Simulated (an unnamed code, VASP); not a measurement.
Two plane-wave programs on Ti4HBr

The input INCAR:

```
SYSTEM = Ti4HBr
PREC = Accurate
ENCUT = 600
EDIFF = 1E-6
ISMEAR = 0
SIGMA = 0.1
LREAL = .False.
LASPH = .True.
NELM = 100
ALGO = Normal
ISIF = 3
LWAVE = .False.
LCHARG = .False.
GGA = PE
IBRION = 2
NSW = 100
EDIFFG = -0.01
```

The input KPOINTS:

```
Automatic mesh
0
Gamma
  8 8 8
  0 0 0
```

Contents of POSCAR:

```
Ti4HBr
1.0
    4.8164830682      0.0000000000      0.0000000000
    0.0000000000      4.8164830682      0.0000000000
    0.0000000000      0.0000000000      4.8164830682
Ti H Br
4 1 1
Direct
    0.2087703479      0.2087703479      0.2087703479
    0.2087703479      0.7912296521      0.7912296521
    0.7912296521      0.7912296521      0.2087703479
    0.7912296521      0.2087703479      0.7912296521
    0.0000000000      0.0000000000      0.0000000000
    0.5000000000      0.5000000000      0.5000000000
```

Input for the unnamed code:

```yaml
crystal:
  lattice:
    - [4.8164830682, 0.0, 0.0]
    - [0.0, 4.8164830682, 0.0]
    - [0.0, 0.0, 4.8164830682]
  atoms:
    - { symbol: Ti, position: [0.2087703479, 0.2087703479, 0.2087703479] }
    - { symbol: Ti, position: [0.2087703479, 0.7912296521, 0.7912296521] }
    - { symbol: Ti, position: [0.7912296521, 0.7912296521, 0.2087703479] }
    - { symbol: Ti, position: [0.7912296521, 0.2087703479, 0.7912296521] }
    - { symbol: H, position: [0.0, 0.0, 0.0] }
    - { symbol: Br, position: [0.5, 0.5, 0.5] }
basis:
  ecutwfc: 420
kpoints:
  mp_grid: { grid: [8, 8, 8] }
hamiltonian:
  xc: pbe
scf:
  occupations: { method: gaussian, width: 0.1 }
output:
  forces: true
  stress: true
  eigenvalues: true
relax:
  adjacent_minimum: "off"
  f_tol: 0.01
  max_steps: 80
  cell: { stress_tol: 0.05 }
```

Change from the starting cell: species swapped into the H4BrN type (P-43m, No. 215).

Alike in both runs: task relaxation of cell and atoms; functional PBE; k mesh 8 × 8 × 8; occupations gaussian, width 0.1 eV; no spin polarisation.

|  | VASP | unnamed code |
| --- | --- | --- |
| version | VASP 6.6.1 | unnamed code |
| potentials or method | VASP PAW PBE potentials, release 64 (Ti_sv, H, Br) | scalar-relativistic, plane waves, PAW |
| plane-wave cutoff (eV) | 600 | 420 |
| valence electrons in the cell | 56 | 56 |

```csv
,VASP,unnamed code,unnamed code less VASP
"gap on the k mesh at the Fermi level, each at its own relaxed structure (eV)",none,none,-
relaxed volume (Å³/atom),18.68,18.64,-0.044
relaxed length of the cell vector where the two differ most in proportion (Å),4.822,4.818,-0.0038
```

A gap of «none» marks a metal or a gap that the smearing closes.

Run times:

|  | unnamed code | VASP |
| --- | --- | --- |
| wall time | 27 s | not given |
| run on | 1 thread | 1 core |
| processor | Intel Xeon 6975P-C (Granite Rapids) | virtual AMD Turin |
| launch command | `dft run input.yaml --threads 1 --pin off --max-ram 2560MiB --backend cpu --events-out ev --progress --plain --runs-dir out` | `mpirun -np 1 vasp_std > vasp.out` |

Each run was timed once on a host shared with other jobs, which can slow it. The unnamed code's time covers its whole relaxation, of 4 steps. The unnamed code was a development build. These times show the scale of the cost.
